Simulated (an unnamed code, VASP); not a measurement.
SnTeAu: VASP beside the unnamed code

Contents of INCAR:

```
ALGO = Normal ; EDIFF = 1E-6
ENCUT = 500 ; GGA = PE
GGA_COMPAT = F ; ISIF = 2
ISMEAR = -1 ; LASPH = T
LCHARG = T ; LELF = T
LREAL = F ; LVHAR = T
LWAVE = F ; NBANDS = 40
NELM = 120 ; PREC = Accurate
SIGMA = 0.1
```

File KPOINTS:

```
k-points
0
Gamma
  8 8 5
```

File POSCAR:

```
SnTeAu
1.0
    4.7777040000      0.0000000000      0.0000000000
   -2.3888520000      4.1376150000      0.0000000000
    0.0000000000      0.0000000000      7.8516740000
Te Au Sn
2 2 2
Direct
    0.0000000000      0.0000000000      0.9628000000
    0.0000000000      0.0000000000      0.4628000000
    0.3333000000      0.6667000000      0.2500000000
    0.6666000000      0.3333000000      0.7500000000
    0.3333000000      0.6667000000      0.6705000000
    0.6666000000      0.3333000000      0.1705000000
```

Input for the unnamed code:

```yaml
crystal:
  lattice:
    - [4.777704, 0.0, 0.0]
    - [-2.388852, 4.137615, 0.0]
    - [0.0, 0.0, 7.851674]
  atoms:
    - { symbol: Te, position: [0.0, 0.0, 0.9628] }
    - { symbol: Te, position: [0.0, 0.0, 0.4628] }
    - { symbol: Au, position: [0.3333, 0.6667, 0.25] }
    - { symbol: Au, position: [0.6666, 0.3333, 0.75] }
    - { symbol: Sn, position: [0.3333, 0.6667, 0.6705] }
    - { symbol: Sn, position: [0.6666, 0.3333, 0.1705] }
  symmetry: { tolerance: 0.0003 }
kpoints:
  mp_grid: { grid: [8, 8, 5], shift: [0, 0, 0] }
  band_path:
    path:
      - [0.0, 0.0, 0.0]
      - [0.49999991, 1.2e-07, 0.0]
      - [0.33333327, 0.33333351, 0.0]
      - [0.0, 0.0, 0.0]
      - [0.0, 0.0, 0.5]
      - [0.49999991, 1.2e-07, 0.5]
      - [0.33333327, 0.33333351, 0.5]
      - [0.0, 0.0, 0.5]
      - [0.49999991, 1.2e-07, 0.5]
      - [0.49999991, 1.2e-07, 0.0]
      - [0.33333327, 0.33333351, 0.5]
    npoints: 6
magnetization:
  spin_polarized: false
scf:
  occupations: { method: fermi_dirac }
  lower_state_search: "off"
  max_iter: 200
hamiltonian:
  pseudopotentials: { kind: paw }
  xc: pbe
basis:
  ecutwfc: 420
  fft_grid_basis: typed
output:
  forces: true
  stress: true
  eigenvalues: true
  bader: true
  populations: true
  elf: true
  write_potential: true
  volumetric_format: npy
  dos:
    e_range: [-12, 8]
    de: 0.05
    projected: { site_lists: { Au: [Au], Sn: [Sn], Te: [Te] } }
checkpoint:
  read: saved_state
```

Alike in both runs: task single point; functional PBE; k mesh 8 × 8 × 5; no spin polarisation.

|  | VASP | unnamed code |
| --- | --- | --- |
| version | VASP 6.6.1 | unnamed code |
| potentials or method | VASP PAW PBE potentials, release 64 (Te, Au, Sn_d), cutoff 500 eV | PAW plane waves |
| occupations | fermi-dirac, width 0.1 eV | fermi-dirac |
| valence electrons in the cell | 62 | 98 |

VASP gave:

- pressure (GPa): 1.6
- traceless stress, the component that is largest in VASP (GPa): 2.21
- rms of the force components (eV/Å): 0.223

**Question.** What did the unnamed code give for the same quantities?

**Answer.** Pressure (GPa): 1.6; traceless stress, the component that is largest in VASP (GPa): 2.23; rms of the force components (eV/Å): 0.222.

Atom by atom the forces differ by 0.001 eV/Å (rms over components). VASP's potentials hold 62 valence electrons a cell and the unnamed code's 98, so a difference there can come from the potentials and not from the codes. The unnamed code's warnings: structure snapped to symmetry.

Spin-orbit coupling is off throughout.
